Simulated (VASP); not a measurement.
A run of VASP 6.6.1:

File POSCAR:

```
CdS
1.0
    4.3815180947      0.0000000000      0.0000000000
    0.0000000000      6.1964023165      0.0000000000
    0.0000000000      0.0000000000      4.0357362541
Cd S
2 2
Direct
    0.0000000000      0.0067773045      0.0000058500
    0.5000000000      0.5067773045      0.5000058500
    0.5000000000      0.2432226955      0.0000058500
    0.0000000000      0.7432226955      0.5000058500
```

INCAR.step1

```
SYSTEM = CdS
PREC = Accurate ; ENCUT = 550
ISMEAR = 0 ; SIGMA = 0.02
LREAL = .False. ; LASPH = .True.
NELM = 120 ; NBANDS = 26
GGA = PE ; ALGO = Normal
EDIFF = 1E-5 ; LWAVE = .True.
LCHARG = .False. ; GGA_COMPAT = .False.
```

File INCAR.step2:

```
SYSTEM = CdS
PREC = Accurate ; ENCUT = 550
EDIFF = 1E-6 ; ISMEAR = 0
SIGMA = 0.02 ; LREAL = .False.
LASPH = .True. ; NELM = 120
ALGO = Normal ; ISIF = 2
LWAVE = .False. ; LCHARG = .False.
METAGGA = R2SCAN ; LMIXTAU = .True.
NBANDS = 26 ; ISTART = 1
GGA_COMPAT = .False.
```

Contents of KPOINTS:

```
regular mesh
0
Gamma
  6 6 8
  0 0 0
```

Potentials or basis: VASP PAW PBE potentials, release 64 (Cd, S).

The run is started by

```console
$ cat potpaw_PBE.64/Cd/POTCAR potpaw_PBE.64/S/POTCAR > POTCAR
$ cp INCAR.step1 INCAR
$ mpirun -np 1 vasp_std > vasp.out
$ cp INCAR.step2 INCAR
$ mpirun -np 1 vasp_std > vasp.out
```

Hardware: 1 thread of Oxide Virtual Turin-like Processor (shared host).

**Question.** Estimate the wall time of this run.

**Answer.** Run time: 9.7 min on 1 thread of Oxide Virtual Turin-like Processor (shared host), peak memory 0.34 GiB. Counts: k points 80.
